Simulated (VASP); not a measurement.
# TaTe in VASP: settings compared

TaTe is run at these levels: PBE, PBE+U; tasks: single point.

Everything below comes from runs of VASP 6.6.1. Logs are shortened: lines on timing, memory, paths and dates and some standing lists are left out, and cuts for length are marked.

## 1. The cell of the first run

The structure is cubic, space group Pm-3m (No. 221). Conventional cell: a = 3.465 Å, b = 3.465 Å, c = 3.465 Å, α = 90.00°, β = 90.00°, γ = 90.00°. Within 4.0 Å of Ta (site symmetry m-3m) lie 8 Te at 3.00 Å and 6 Ta at 3.47 Å. Within 4.0 Å of Te (site symmetry m-3m) lie 8 Ta at 3.00 Å and 6 Te at 3.47 Å.

## 2. Single point, PBE (volume scaled by 1.04)

The input, INCAR:

```
  PREC = Accurate
  ENCUT = 500
  EDIFF = 1E-6
  ISMEAR = -1
  SIGMA = 0.05
  LREAL = F
  LASPH = T
  NELM = 120
  ALGO = Normal
  ISIF = 2
  LWAVE = F
  LCHARG = T
  GGA = PE
  LELF = T
  LVHAR = T
  NBANDS = 16
  GGA_COMPAT = F
```

The input, KPOINTS:

```
Automatic mesh
0
Gamma
  8 8 8
```

The input, POSCAR:

```
TaTe
1.0
    3.4650963454      0.0000000000      0.0000000000
    0.0000000000      3.4650963454      0.0000000000
    0.0000000000      0.0000000000      3.4650963454
Ta Te
1 1
Direct
    0.5000000000      0.5000000000      0.5000000000
    0.0000000000      0.0000000000      0.0000000000
```

Potentials or basis: VASP PAW PBE potentials, release 64 (Ta_pv, Te).

Started as:

```sh
cat potpaw_PBE.64/Ta_pv/POTCAR potpaw_PBE.64/Te/POTCAR > POTCAR
mpirun -np 1 vasp_std > vasp.out
```

OUTCAR:

```text
PREC = Accurate
   ENCUT = 500
   EDIFF = 1E-6
   ISMEAR = -1
   LREAL = F
   LASPH = T
   NELM = 120
   ISIF = 2
   GGA = PE

 ion  position               nearest neighbor table
   1  0.500  0.500  0.500-   2 3.00   2 3.00   2 3.00   2 3.00   2 3.00   2 3.00   2 3.00   2 3.00

   2  0.000  0.000  0.000-   1 3.00   1 3.00   1 3.00   1 3.00   1 3.00   1 3.00   1 3.00   1 3.00

  LATTYP: Found a simple cubic cell.
 ALAT       =     3.4650963454

  Lattice vectors:

 A1 = (   3.4650963454,   0.0000000000,   0.0000000000)
 A2 = (   0.0000000000,   3.4650963454,   0.0000000000)
 A3 = (   0.0000000000,   0.0000000000,   3.4650963454)

Analysis of symmetry for initial positions (statically):
=====================================================================
 Subroutine PRICEL returns:
 Original cell was already a primitive cell.

 Routine SETGRP: Setting up the symmetry group for a
 simple cubic supercell.

 Subroutine GETGRP returns: Found 48 space group operations
 (whereof 48 operations were pure point group operations)
 out of a pool of 48 trial point group operations.

The static configuration has the point symmetry O_h .

Analysis of symmetry for dynamics (positions and initial velocities):
=====================================================================
 Subroutine PRICEL returns:
 Original cell was already a primitive cell.

 Routine SETGRP: Setting up the symmetry group for a
 simple cubic supercell.

 Subroutine GETGRP returns: Found 48 space group operations
 (whereof 48 operations were pure point group operations)
 out of a pool of 48 trial point group operations.

The dynamic configuration has the point symmetry O_h .

 Subroutine INISYM returns: Found 48 space group operations
 (whereof 48 operations are pure point group operations),
 and found     1 'primitive' translations

----------------------------------------------------------------------------------------

                                     Primitive cell

  volume of cell :      41.6050

  direct lattice vectors                    reciprocal lattice vectors
     3.465096345  0.000000000  0.000000000     0.288592264  0.000000000  0.000000000
     0.000000000  3.465096345  0.000000000     0.000000000  0.288592264  0.000000000
     0.000000000  0.000000000  3.465096345     0.000000000  0.000000000  0.288592264

  length of vectors
     3.465096345  3.465096345  3.465096345     0.288592264  0.288592264  0.288592264

  position of ions in fractional coordinates (direct lattice)
     0.500000000  0.500000000  0.500000000
     0.000000000  0.000000000  0.000000000

  ion indices of the primitive-cell ions
   primitive index   ion index
                 1           1
                 2           2

----------------------------------------------------------------------------------------

 KPOINTS: Automatic mesh

Automatic generation of k-mesh.
 Grid dimensions read from file:
 generate k-points for:    8    8    8

 Generating k-lattice:

  Cartesian coordinates                     Fractional coordinates (reciprocal lattice)
     0.036074033  0.000000000  0.000000000     0.125000000  0.000000000  0.000000000
     0.000000000  0.036074033  0.000000000     0.000000000  0.125000000  0.000000000
     0.000000000  0.000000000  0.036074033     0.000000000  0.000000000  0.125000000

  Length of vectors
     0.036074033  0.036074033  0.036074033

  Shift w.r.t. Gamma in fractional coordinates (k-lattice)
     0.000000000  0.000000000  0.000000000

 Subroutine IBZKPT returns following result:
 ===========================================

 Found     35 irreducible k-points:

 Following reciprocal coordinates:
            Coordinates               Weight
  0.000000  0.000000  0.000000      1.000000
  0.125000  0.000000  0.000000      6.000000
  0.250000  0.000000  0.000000      6.000000
  0.375000  0.000000  0.000000      6.000000
  0.500000  0.000000  0.000000      3.000000
  0.125000  0.125000  0.000000     12.000000
[... 16 lines left out ...]
  0.375000  0.375000  0.125000     24.000000
  0.500000  0.375000  0.125000     24.000000
 [... further k-points ...]
   k-points           NKPTS =     35   k-points in BZ     NKDIM =     35   number of bands    NBANDS=     16
   number of dos      NEDOS =    301   number of ions     NIONS =      2
   total plane-waves  NPLWV =  21952
   dimension x,y,z NGX =    28 NGY =   28 NGZ =   28
   dimension x,y,z NGXF=    56 NGYF=   56 NGZF=   56
   ions per type =               1   1
   NGX,Y,Z   is equivalent  to a cutoff of  13.43, 13.43, 13.43 a.u.
   NGXF,Y,Z  is equivalent  to a cutoff of  26.87, 26.87, 26.87 a.u.
 SYSTEM =  unknown system
   PREC   = accura    normal or accurate (medium, high low for compatibility)
   ISTART =      0    job   : 0-new  1-cont  2-samecut
   ICHARG =      2    charge: 1-file 2-atom 10-const
   ISPIN  =      1    spin polarized calculation?
   LNONCOLLINEAR =      F non collinear calculations
[... 23 lines left out ...]
     AMIX     =   0.40;   BMIX     =  1.00
     AMIX_MAG =   1.60;   BMIX_MAG =  1.00
  volume/ion in A,a.u.               =      20.80       140.38
  Fermi-wavevector in a.u.,A,eV,Ry     =   1.214812  2.295662 20.079053  1.475769
  Thomas-Fermi vector in A             =   2.350220
   LORBIT       =      0    0 simple, 1 ext, 2 COOP (PROOUT), +10 PAW based schemes
   GGA     = PE    functional components
   LHFCALC =     F    Hartree Fock is set to
   AEXX    =    0.0000 exact exchange contribution
   IVDW    =     0    specifies the selected vdW correction
   LEPSILON=     F    determine dielectric tensor
   LRPA    =     F    only Hartree local field effects (RPA)
 non-spin polarized calculation
  energy-cutoff  :      500.00
  volume of cell :       41.61
 maximum number of plane-waves:      1074
 NGX is ok and might be reduce to    28
   NGX = 13   NGY = 13   NGZ = 13

 number of electron      16.9999998 magnetization

 Free energy of the ion-electron system (eV)
  ---------------------------------------------------
  ext. energy  EPLUGINS =         0.00000000
  ---------------------------------------------------
  free energy    TOTEN  =       -14.51353000 eV

  energy without entropy =      -14.48430838  energy(sigma->0) =      -14.49891919

 E-fermi :   9.2416     XC(G=0): -11.7093

 val. band max:        9.2303325510   @ k =   0.3750   0.3750   0.2500
 cond. band min:       9.3185192993   @ k =   0.3750   0.3750   0.2500
 fundamental gap:      0.0881867483
 Fermi energy:         9.2416033019

 k-point     1 :       0.0000    0.0000    0.0000
  band No.  band energies     occupation
      1     -25.8207      2.00000
      2     -25.8207      2.00000
      3     -25.8207      2.00000
      4      -5.3524      2.00000
      5       6.5755      2.00000
      6       6.5755      2.00000
[... 8 lines left out ...]
     15      17.5515      0.00000
     16      21.5216      0.00000

 k-point     2 :       0.1250    0.0000    0.0000
  band No.  band energies     occupation
      1     -25.8401      2.00000
      2     -25.8188      2.00000
      3     -25.8188      2.00000
      4      -5.1634      2.00000
      5       5.3834      2.00000
      6       6.6716      2.00000
[... 8 lines left out ...]
     15      18.0480      0.00000
     16      21.2956      0.00000

 k-point     3 :       0.2500    0.0000    0.0000
  band No.  band energies     occupation
      1     -25.8864      2.00000
      2     -25.8142      2.00000
      3     -25.8142      2.00000
      4      -4.6350      2.00000
      5       3.3533      2.00000
      6       6.9263      2.00000
[... 8 lines left out ...]
     15      19.3006      0.00000
     16      19.3007      0.00000

 k-point     4 :       0.3750    0.0000    0.0000
  band No.  band energies     occupation
      1     -25.9322      2.00000
      2     -25.8095      2.00000
      3     -25.8095      2.00000
      4      -3.9306      2.00000
      5       1.6317      2.00000
      6       6.5177      2.00000
[... 8 lines left out ...]
     15      17.2567      0.00000
     16      17.2892      0.00000
[... 324 lines left out ...]
 k-point    22 :       0.5000    0.2500    0.1250
  band No.  band energies     occupation
      1     -25.9389      2.00000
      2     -25.8683      2.00000
      3     -25.8206      2.00000
      4      -3.1303      2.00000
      5       2.0011      2.00000
      6       4.6414      2.00000
[... 8 lines left out ...]
     15      16.7782      0.00000
     16      18.0596      0.00000

 k-point    23 :       0.3750    0.3750    0.1250
  band No.  band energies     occupation
      1     -25.9152      2.00000
      2     -25.9133      2.00000
      3     -25.8184      2.00000
      4      -3.0327      2.00000
      5       3.0493      2.00000
      6       3.6434      2.00000
[... 8 lines left out ...]
     15      17.7373      0.00000
     16      18.5988      0.00000

 k-point    24 :       0.5000    0.3750    0.1250
  band No.  band energies     occupation
      1     -25.9322      2.00000
      2     -25.9116      2.00000
      3     -25.8168      2.00000
      4      -2.8567      2.00000
      5       2.8615      2.00000
      6       3.7431      2.00000
[... 8 lines left out ...]
     15      17.2785      0.00000
     16      19.5178      0.00000

 [... further k-points ...]
[... 5 lines left out ...]
  --------------------------------------------------------------------------------------
  -------------------------------------------------------------------------------------
  Total       -1.3164764     -1.3164764     -1.3164764      0.0000000     -0.0000000     -0.0000000
  in kB      -50.6964681    -50.6964681    -50.6964681      0.0000000     -0.0000000     -0.0000000
  external PRESSURE =     -50.6964681 kB  Pullay stress =       0.0000000 kB

 VOLUME and BASIS-vectors are now :
 -----------------------------------------------------------------------------
  energy-cutoff  :      500.00
  volume of cell :       41.61
      direct lattice vectors                 reciprocal lattice vectors
     3.465096345  0.000000000  0.000000000     0.288592264  0.000000000  0.000000000
     0.000000000  3.465096345  0.000000000     0.000000000  0.288592264  0.000000000
     0.000000000  0.000000000  3.465096345     0.000000000  0.000000000  0.288592264

 POSITION                                       TOTAL-FORCE (eV/Angst)
 -----------------------------------------------------------------------------------
      1.73255      1.73255      1.73255         0.000000      0.000000      0.000000
      0.00000      0.00000      0.00000         0.000000      0.000000      0.000000
 -----------------------------------------------------------------------------------
    total drift:                                0.000000      0.000000      0.000000

  FREE ENERGIE OF THE ION-ELECTRON SYSTEM (eV)
  ---------------------------------------------------
  free  energy   TOTEN  =       -14.5135299990 eV

  energy  without entropy=      -14.4843083757  energy(sigma->0) =      -14.49891919
```

Run time: 20 s. Hardware: 1 thread of Intel Xeon 6975P-C, shared host; peak memory 0.17 GiB.

Results:

- Free energy: -14.5135 eV
- Pressure: -5.1 GPa

Levels at points of the mesh, in eV from the Fermi level:
| k point | band 5 | band 6 | band 7 | band 8 | band 9 | band 10 | band 11 | band 12 | band 13 | band 14 |
| --- | --- | --- | --- | --- | --- | --- | --- | --- | --- | --- |
| (0.00, 0.00, 0.00) | -2.67 | -2.67 | -1.49 | -1.49 | -1.49 | 1.31 | 1.31 | 1.31 | 1.65 | 8.31 |
| (0.50, 0.00, 0.00) | -8.36 | -2.87 | -2.87 | -1.88 | 1.50 | 2.54 | 4.44 | 4.75 | 4.91 | 4.91 |
| (0.50, 0.50, 0.00) | -5.75 | -5.75 | -3.30 | -0.25 | -0.25 | 0.37 | 1.26 | 2.92 | 3.28 | 7.93 |
| (0.50, 0.50, 0.50) | -6.45 | -6.45 | -6.45 | 1.44 | 1.44 | 1.44 | 3.05 | 3.05 | 4.22 | 5.22 |

Caveat: spin-orbit coupling is left out, which moves the levels of the heavy elements.

(Part 1 of 2 ends here.)
